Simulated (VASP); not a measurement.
Cd4SeS3: single point with PBE

Crystal: Cd4SeS3.

```
Cd Se S
1.0
     5.74201    0.00000    0.00000
     0.00000    5.74201    0.00000
     0.00000    0.00000    5.74201
Cd Se S
4 1 3
Direct
  0.24348 0.75652 0.24348
  0.24348 0.24348 0.75652
  0.75652 0.75652 0.75652
  0.75652 0.24348 0.24348
  0.50000 0.50000 0.50000
  0.50000 0.00000 0.00000
  0.00000 0.00000 0.50000
  0.00000 0.50000 0.00000
```

* Program: VASP 6.6.1
* Task: single point
* Functional: PBE
* Potentials or basis: VASP PAW PBE potentials, release 64 (Cd, Se, S)
* Cutoff: 500 eV
* k mesh: 9 × 9 × 9
* Occupations: gaussian, width 0.02 eV
* Spin: no spin polarisation

```yaml
Pressure: 9.3 GPa
Largest_force: 0.007 eV/Å
Band_gap_on_the_k_mesh: 1.14 eV
```

Forces in eV/Å, atoms in the order of the input:
```
Cd   0.004 -0.004  0.004
Cd   0.004  0.004 -0.004
Cd  -0.004 -0.004 -0.004
Cd  -0.004  0.004  0.004
Se   0.000  0.000  0.000
S    0.000  0.000  0.000
S    0.000  0.000  0.000
S    0.000  0.000  0.000
```

Levels at points of the mesh, in eV from the valence-band top:
```csv
k point,band 32,band 33,band 34,band 35,band 36,band 37,band 38,band 39,band 40,band 41
"(0.00, 0.00, 0.00)",-2.09,-2.09,0.00,0.00,0.00,1.14,3.05,3.39,3.39,4.24
```

Run time: 5.8 min on 1 thread of Intel Xeon 8259CL, with other jobs on the host, peak memory 0.39 GiB.

Caveat: the cell stands under pressure; an odd mesh through Γ misses points on the zone boundary, where band edges can lie.
